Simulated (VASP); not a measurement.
# GaB31As32 (a cell with a defect) in VASP: single point with PBEsol

Aim: the single point of GaB31As32 (a cell with a defect) with PBEsol.

All numbers are computed with VASP 6.6.1; they aren't measurements. Logs are shortened: lines on timing, memory, paths and dates and some standing lists are left out, and cuts for length are marked.

### 1 The cell of the first run

The cell holds a defect, 64 atoms: a = 9.536 Å, b = 9.536 Å, c = 9.536 Å, α = 90.00°, β = 90.00°, γ = 90.00°.

### 2 Single point, PBEsol

Input file INCAR:

```
SYSTEM = GaB31As32
PREC     = Accurate       ! precision mode
ENCUT    = 420            ! plane-wave cutoff, eV
EDIFF    = 1E-6           ! SCF threshold, eV
ISMEAR   = -1             ! smearing method
SIGMA    = 0.05           ! smearing width, eV
LREAL    = Auto         
LASPH    = .True.         ! aspherical terms in the spheres
NELM     = 120            ! most SCF steps
ALGO     = Normal         ! electronic algorithm
ISIF     = 2              ! what is computed and relaxed
LWAVE    = .False.        ! write WAVECAR
LCHARG   = .False.        ! write CHGCAR
GGA      = PS             ! functional
ISYM     = 0            
NBANDS   = 171            ! bands
GGA_COMPAT= .False.
```

Input file KPOINTS:

```
Automatic mesh
0
Gamma
  1 1 1
  0.25 0.25 0.25
```

Input file POSCAR:

```
GaB31As32
1.0
    9.5357640000      0.0000000000      0.0000000000
    0.0000000000      9.5357640000      0.0000000000
    0.0000000000      0.0000000000      9.5357640000
B Ga As
31 1 32
Direct
    0.9996640000      0.9999020000      0.9997130000
    0.9995890000      0.9998790000      0.4998890000
    0.9996110000      0.5000680000      0.9996760000
    0.9996670000      0.4998780000      0.4996950000
    0.4998150000      0.9998650000      0.9996850000
    0.4996440000      0.9998890000      0.4996800000
    0.4996390000      0.4998770000      0.9996870000
    0.2495650000      0.2498420000      0.9999520000
    0.2458310000      0.2460690000      0.4997510000
    0.2496500000      0.7498630000      0.9994470000
    0.2455750000      0.7539190000      0.4990680000
    0.7496250000      0.2498820000      0.9994460000
    0.7536160000      0.2458620000      0.4990740000
    0.7496900000      0.7499500000      0.9999630000
    0.7536030000      0.7538250000      0.5004330000
    0.2495930000      0.0001460000      0.2496140000
    0.2496600000      0.9996420000      0.7496640000
    0.2458260000      0.4999340000      0.2458690000
    0.2456270000      0.4992630000      0.7536980000
    0.7496160000      0.9996420000      0.2496990000
    0.7497010000      0.0001450000      0.7497380000
    0.7536500000      0.4992410000      0.2456340000
    0.7535920000      0.5006240000      0.7536380000
    0.9999030000      0.2498210000      0.2496460000
    0.9994070000      0.2499030000      0.7496770000
    0.9994040000      0.7498570000      0.2497230000
    0.9999110000      0.7499060000      0.7497510000
    0.4997080000      0.2460700000      0.2458900000
    0.4990330000      0.2458330000      0.7537020000
    0.4990290000      0.7538810000      0.2456460000
    0.5004080000      0.7538450000      0.7536650000
    0.5003900000      0.5007810000      0.5004960000
    0.1249890000      0.1252270000      0.1250270000
    0.1227430000      0.1229900000      0.6246830000
    0.1227370000      0.6248690000      0.1227920000
    0.1247250000      0.6249460000      0.6247420000
    0.6246300000      0.1229920000      0.1228090000
    0.6247170000      0.1249750000      0.6247520000
    0.6247120000      0.6249400000      0.1247740000
    0.6390690000      0.6393020000      0.6391270000
    0.3749480000      0.3751750000      0.1247320000
    0.3615160000      0.3617270000      0.6377260000
    0.3751480000      0.8772870000      0.1227680000
    0.3749850000      0.8751420000      0.6247150000
    0.8770670000      0.3753560000      0.1227760000
    0.8749120000      0.3752210000      0.6247190000
    0.8747880000      0.8750160000      0.1250410000
    0.8770070000      0.8772250000      0.6249090000
    0.3749460000      0.1249230000      0.3749860000
    0.3751360000      0.1229690000      0.8771050000
    0.3614760000      0.6379410000      0.3615400000
    0.3749850000      0.6249060000      0.8749560000
    0.8770350000      0.1229680000      0.3751960000
    0.8747860000      0.1252280000      0.8748330000
    0.8749110000      0.6249060000      0.3750270000
    0.8769970000      0.6250860000      0.8770650000
    0.1246860000      0.3751790000      0.3749930000
    0.1227100000      0.3754020000      0.8770970000
    0.1227000000      0.8773250000      0.3751810000
    0.1249980000      0.8750160000      0.8748290000
    0.6376700000      0.3617760000      0.3615620000
    0.6246800000      0.3752150000      0.8749490000
    0.6246750000      0.8751330000      0.3750330000
    0.6248530000      0.8772620000      0.8770510000
```

Potentials or basis: VASP PAW PBE potentials, release 64 (B, Ga_d, As).

On the command line:

```sh
cat potpaw_PBE.64/B/POTCAR potpaw_PBE.64/Ga_d/POTCAR potpaw_PBE.64/As/POTCAR > POTCAR
mpirun -np 1 vasp_std > vasp.out
```

OUTCAR:

```text
SYSTEM = GaB31As32
   PREC = Accurate
   ENCUT = 420
   EDIFF = 1E-6
   ISMEAR = -1
   LREAL = Auto
   LASPH = .True.
   NELM = 120
   ISIF = 2
   GGA = PS
   ISYM = 0

 ion  position               nearest neighbor table
   1  1.000  1.000  1.000-  54 2.07  47 2.07  60 2.07  33 2.07
   2  1.000  1.000  0.500-  48 2.04  53 2.04  59 2.04  34 2.04
   3  1.000  0.500  1.000-  56 2.04  58 2.04  45 2.04  35 2.04
   4  1.000  0.500  0.500-  57 2.06  46 2.06  55 2.06  36 2.07
   5  0.500  1.000  1.000-  64 2.04  43 2.04  50 2.04  37 2.04
   6  0.500  1.000  0.500-  49 2.06  63 2.06  44 2.06  38 2.07
[... 56 lines left out ...]
  63  0.625  0.875  0.375-   6 2.06  20 2.06  15 2.07  30 2.07
  64  0.625  0.877  0.877-   5 2.04  31 2.04  21 2.07  14 2.07

IMPORTANT INFORMATION: All symmetrisations will be switched off!
NOSYMM: (Re-)initialisation of all symmetry stuff for point group C_1.

----------------------------------------------------------------------------------------

                                     Primitive cell

  volume of cell :     867.0946

  direct lattice vectors                    reciprocal lattice vectors
     9.535764000  0.000000000  0.000000000     0.104868367  0.000000000  0.000000000
     0.000000000  9.535764000  0.000000000     0.000000000  0.104868367  0.000000000
     0.000000000  0.000000000  9.535764000     0.000000000  0.000000000  0.104868367

  length of vectors
     9.535764000  9.535764000  9.535764000     0.104868367  0.104868367  0.104868367

  position of ions in fractional coordinates (direct lattice)
     0.999664000  0.999902000  0.999713000
     0.999589000  0.999879000  0.499889000
     0.999611000  0.500068000  0.999676000
     0.999667000  0.499878000  0.499695000
     0.499815000  0.999865000  0.999685000
     0.499644000  0.999889000  0.499680000
[... 56 lines left out ...]
     0.624675000  0.875133000  0.375033000
     0.624853000  0.877262000  0.877051000

  ion indices of the primitive-cell ions
   primitive index   ion index
                 1           1
                 2           2
                 3           3
                 4           4
                 5           5
                 6           6
[... 56 lines left out ...]
                63          63
                64          64

----------------------------------------------------------------------------------------

 KPOINTS: Automatic mesh

Automatic generation of k-mesh.
 Grid dimensions read from file:
 generate k-points for:    1    1    1

 Generating k-lattice:

  Cartesian coordinates                     Fractional coordinates (reciprocal lattice)
     0.104868367  0.000000000  0.000000000     1.000000000  0.000000000  0.000000000
     0.000000000  0.104868367  0.000000000     0.000000000  1.000000000  0.000000000
     0.000000000  0.000000000  0.104868367     0.000000000  0.000000000  1.000000000

  Length of vectors
     0.104868367  0.104868367  0.104868367

  Shift w.r.t. Gamma in fractional coordinates (k-lattice)
     0.250000000  0.250000000  0.250000000

 Subroutine IBZKPT returns following result:
 ===========================================

 Found      4 irreducible k-points:

 Following reciprocal coordinates:
            Coordinates               Weight
  0.250000  0.250000  0.250000      2.000000
 -0.250000  0.250000  0.250000      2.000000
 -0.250000 -0.250000  0.250000      2.000000
  0.250000 -0.250000  0.250000      2.000000
   k-points           NKPTS =      4   k-points in BZ     NKDIM =      4   number of bands    NBANDS=    171
   number of dos      NEDOS =    301   number of ions     NIONS =     64
   total plane-waves  NPLWV = 262144
   dimension x,y,z NGX =    64 NGY =   64 NGZ =   64
   dimension x,y,z NGXF=   128 NGYF=  128 NGZF=  128
   ions per type =              31   1  32
   NGX,Y,Z   is equivalent  to a cutoff of  11.16, 11.16, 11.16 a.u.
   NGXF,Y,Z  is equivalent  to a cutoff of  22.32, 22.32, 22.32 a.u.
 SYSTEM =  GaB31As32
   PREC   = accura    normal or accurate (medium, high low for compatibility)
   ISTART =      0    job   : 0-new  1-cont  2-samecut
   ICHARG =      2    charge: 1-file 2-atom 10-const
   ISPIN  =      1    spin polarized calculation?
   LNONCOLLINEAR =      F non collinear calculations
   LSORBIT =      F    spin-orbit coupling
   LASPH  =      T    aspherical Exc in radial PAW
   ENCUT  =  420.0 eV  30.87 Ry    5.56 a.u.  15.93 15.93 15.93*2*pi/ulx,y,z
   NELM   =    120;   NELMIN=  2; NELMDL= -5     # of ELM steps
   EDIFF  = 0.1E-05   stopping-criterion for ELM
   LREAL  =      T    real-space projection
   EDIFFG = 0.1E-04   stopping-criterion for IOM
   NSW    =      0    number of steps for IOM
   IBRION =     -1    ionic relax: 0-MD 1-quasi-New 2-CG
   NFREE  =      0    steps in history (QN), initial steepest desc. (CG)
   ISIF   =      2    stress and relaxation
   ISYM   =      0    0-nonsym 1-usesym 2-fastsym
   POTIM  = 0.5000    time-step for ionic-motion
   TEBEG  =    0.0;   TEEND  =   0.0 temperature during run
   PSTRESS=    0.0 pullay stress
   NELECT =     266.0000    total number of electrons
   NUPDOWN=      -1.0000    fix difference up-down
   EMIN   =  10.00;   EMAX   =-10.00  energy-range for DOS
   EFERMI =   0.00;   METHOD = LEGACY
   ISMEAR =    -1;   SIGMA  =   0.05  broadening in eV -4-tet -1-fermi 0-gaus
   EFERMI_NEDOS =   21; number of points for ismear=-14 and -15
   IALGO  =     38    algorithm
   IMIX   =      4    mixing-type and parameters
     AMIX     =   0.40;   BMIX     =  1.00
     AMIX_MAG =   1.60;   BMIX_MAG =  1.00
  volume/ion in A,a.u.               =      13.55        91.43
  Fermi-wavevector in a.u.,A,eV,Ry     =   1.104112  2.086470 16.586370  1.219064
  Thomas-Fermi vector in A             =   2.240580
   LORBIT       =      0    0 simple, 1 ext, 2 COOP (PROOUT), +10 PAW based schemes
   GGA     = PS    functional components
   LHFCALC =     F    Hartree Fock is set to
   AEXX    =    0.0000 exact exchange contribution
   IVDW    =     0    specifies the selected vdW correction
   LEPSILON=     F    determine dielectric tensor
   LRPA    =     F    only Hartree local field effects (RPA)
 non-spin polarized calculation
  energy-cutoff  :      420.00
  volume of cell :      867.09
 maximum number of plane-waves:     16959
   NGX = 31   NGY = 31   NGZ = 31

 number of electron     265.9999899 magnetization

 Free energy of the ion-electron system (eV)
  ---------------------------------------------------
  ext. energy  EPLUGINS =         0.00000000
  ---------------------------------------------------
  free energy    TOTEN  =      -385.68104021 eV

  energy without entropy =     -385.68104013  energy(sigma->0) =     -385.68104017

 E-fermi :   6.7609     XC(G=0): -10.8051

 val. band max:        5.8570395885   @ k =   0.2500  -0.2500   0.2500
 cond. band min:       7.6786473785   @ k =   0.2500   0.2500   0.2500
 fundamental gap:      1.8216077899
 Fermi energy:         6.7608939835

 k-point     1 :       0.2500    0.2500    0.2500
  band No.  band energies     occupation
      1      -9.0834      2.00000
      2      -8.7521      2.00000
      3      -8.7516      2.00000
      4      -8.7290      2.00000
      5      -8.5525      2.00000
      6      -8.5525      2.00000
[... 137 lines left out ...]
    144       8.9645      0.00000
    145       8.9647      0.00000

 k-point     2 :      -0.2500    0.2500    0.2500
  band No.  band energies     occupation
      1      -9.0831      2.00000
      2      -8.7521      2.00000
      3      -8.7503      2.00000
      4      -8.7310      2.00000
      5      -8.5525      2.00000
      6      -8.5525      2.00000
[... 137 lines left out ...]
    144       8.9625      0.00000
    145       8.9694      0.00000

 k-point     3 :      -0.2500   -0.2500    0.2500
  band No.  band energies     occupation
      1      -9.0831      2.00000
      2      -8.7520      2.00000
      3      -8.7502      2.00000
      4      -8.7312      2.00000
      5      -8.5525      2.00000
      6      -8.5525      2.00000
[... 137 lines left out ...]
    144       8.9626      0.00000
    145       8.9694      0.00000

 k-point     4 :       0.2500   -0.2500    0.2500
  band No.  band energies     occupation
      1      -9.0831      2.00000
      2      -8.7517      2.00000
      3      -8.7502      2.00000
      4      -8.7316      2.00000
      5      -8.5525      2.00000
      6      -8.5525      2.00000
[... 137 lines left out ...]
    144       8.9626      0.00000
    145       8.9694      0.00000
 [bands above 145 left out]

------------------------ aborting loop because EDIFF is reached ----------------------------------------

  FORCE on cell =-STRESS in cart. coord.  units (eV):
  Direction    XX          YY          ZZ          XY          YZ          ZX
  --------------------------------------------------------------------------------------
  -------------------------------------------------------------------------------------
  Total       18.2890747     18.2970399     18.2895061     -0.5077571     -0.5139077     -0.5089837
  in kB       33.7937069     33.8084247     33.7945040     -0.9382102     -0.9495749     -0.9404766
  external PRESSURE =      33.7988785 kB  Pullay stress =       0.0000000 kB

 VOLUME and BASIS-vectors are now :
 -----------------------------------------------------------------------------
  energy-cutoff  :      420.00
  volume of cell :      867.09
      direct lattice vectors                 reciprocal lattice vectors
     9.535764000  0.000000000  0.000000000     0.104868367  0.000000000  0.000000000
     0.000000000  9.535764000  0.000000000     0.000000000  0.104868367  0.000000000
     0.000000000  0.000000000  9.535764000     0.000000000  0.000000000  0.104868367

 POSITION                                       TOTAL-FORCE (eV/Angst)
 -----------------------------------------------------------------------------------
      9.53256      9.53483      9.53303         0.034239      0.034275      0.033494
      9.53184      9.53461      4.76682         0.042510      0.040225      0.022291
      9.53205      4.76853      9.53267         0.040055      0.023462      0.040520
      9.53259      4.76672      4.76497         0.027575      0.031759      0.029322
      4.76612      9.53448      9.53276         0.024271      0.042606      0.038552
      4.76449      9.53471      4.76483         0.030982      0.031309      0.032058
[... 56 lines left out ...]
      5.95675      8.34506      3.57623        -0.027868     -0.041382     -0.023582
      5.95845      8.36536      8.36335        -0.060224     -0.005874     -0.007819
 -----------------------------------------------------------------------------------
    total drift:                                0.027764     -0.030403      0.018110

  FREE ENERGIE OF THE ION-ELECTRON SYSTEM (eV)
  ---------------------------------------------------
  free  energy   TOTEN  =      -385.6810402082 eV

  energy  without entropy=     -385.6810401309  energy(sigma->0) =     -385.68104017
```

It took 14 min on 1 thread of Oxide Virtual Turin-like, shared host; peak memory 0.69 GiB.

Results:

```yaml
Free_energy: -385.6810 eV
Pressure: 3.4 GPa
Largest_force: 0.230 eV/Å
Band_gap_on_the_k_mesh: 1.82 eV
```

Forces in eV/Å, atoms in the order of the input:
```
B    0.034  0.034  0.033
B    0.043  0.040  0.022
B    0.040  0.023  0.041
B    0.028  0.032  0.029
B    0.024  0.043  0.039
B    0.031  0.031  0.032
B    0.032  0.031  0.032
B    0.040  0.039  0.025
B    0.002  0.002  0.061
B    0.040  0.040  0.034
B    0.059 -0.004  0.049
B    0.040  0.041  0.035
B    0.000  0.058  0.049
B    0.031  0.030  0.037
B    0.066  0.068 -0.024
B    0.037  0.028  0.040
B    0.039  0.034  0.041
B    0.002  0.063  0.002
B    0.054  0.050 -0.005
B    0.041  0.034  0.040
B    0.031  0.040  0.031
B   -0.002  0.053  0.059
B    0.069 -0.025  0.068
B    0.027  0.038  0.038
B    0.033  0.040  0.040
B    0.033  0.042  0.037
B    0.038  0.034  0.031
B    0.061  0.005  0.002
B    0.049  0.059 -0.004
B    0.049 -0.002  0.058
B   -0.027  0.067  0.065
Ga   0.027  0.013  0.023
As  -0.040 -0.042 -0.039
As  -0.027 -0.024 -0.042
As  -0.023 -0.043 -0.024
As  -0.022 -0.028 -0.022
As  -0.041 -0.026 -0.029
As  -0.026 -0.030 -0.024
As  -0.025 -0.028 -0.026
As  -0.134 -0.128 -0.136
As  -0.035 -0.037 -0.030
As  -0.001  0.000  0.024
As  -0.054 -0.027 -0.056
As  -0.021 -0.042 -0.027
As  -0.030 -0.054 -0.061
As  -0.040 -0.025 -0.029
As  -0.034 -0.036 -0.032
As  -0.011 -0.006 -0.059
As  -0.035 -0.033 -0.035
As  -0.058 -0.055 -0.027
As  -0.005  0.025 -0.004
As  -0.021 -0.029 -0.040
As  -0.029 -0.056 -0.056
As  -0.033 -0.036 -0.035
As  -0.040 -0.033 -0.022
As  -0.012 -0.058 -0.009
As  -0.029 -0.038 -0.035
As  -0.058 -0.055 -0.028
As  -0.055 -0.027 -0.053
As  -0.033 -0.036 -0.035
As   0.020 -0.001  0.001
As  -0.029 -0.025 -0.039
As  -0.028 -0.041 -0.024
As  -0.060 -0.006 -0.008
```

Caveat: the PAW data sets were made with another functional, which shifts forces and pressure a little.
